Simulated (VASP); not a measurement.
# K: single point with PBE+D3(BJ)

The system is K.

```xyz
4
Lattice="4.6146 0.0000 0.0000 -2.3073 3.9964 0.0000 0.0000 0.0000 15.0122" Properties=species:S:1:pos:R:3 pbc="T T T"
K     0.0000    0.0000    0.0000
K     0.0000    2.6642   11.2591
K     0.0000    0.0000    7.5061
K     2.3073    1.3321    3.7530
```

This isn't the form of K at room conditions, which is bcc.

```yaml
Program: VASP 6.6.1
Task: single point
Functional: PBE
Dispersion: D3(BJ)
Potentials_or_basis: VASP PAW PBE potentials, release 64 (K_sv)
Cutoff: 520 eV
k_mesh: 12 × 12 × 4
Occupations: gaussian, width 0.1 eV
Spin: no spin polarisation
```

```
Pressure                   : 0.0 GPa
Band gap on the k mesh     : zero (bands 18 and 19 overlap by 2.39 eV)
Dispersion energy per atom : -0.120 eV
```

Levels at points of the mesh, in eV from the Fermi level:
```csv
k point,band 16,band 17,band 18,band 19,band 20,band 21
"(0.00, 0.00, 0.00)",-15.54,-2.25,-1.49,-1.49,0.33,0.59
"(0.50, 0.00, 0.00)",-15.55,0.15,0.22,0.62,0.63,0.84
"(0.00, 0.00, 0.50)",-15.54,-2.05,-2.05,-0.63,-0.63,1.65
"(0.50, 0.00, 0.50)",-15.55,0.27,0.27,0.38,0.38,1.23
```

It took 7.1 min on 1 thread of Intel(R) Xeon(R) Platinum 8259CL CPU @ 2.50GHz (Skylake/Cascade Lake), on a shared host, peak memory 0.57 GiB.
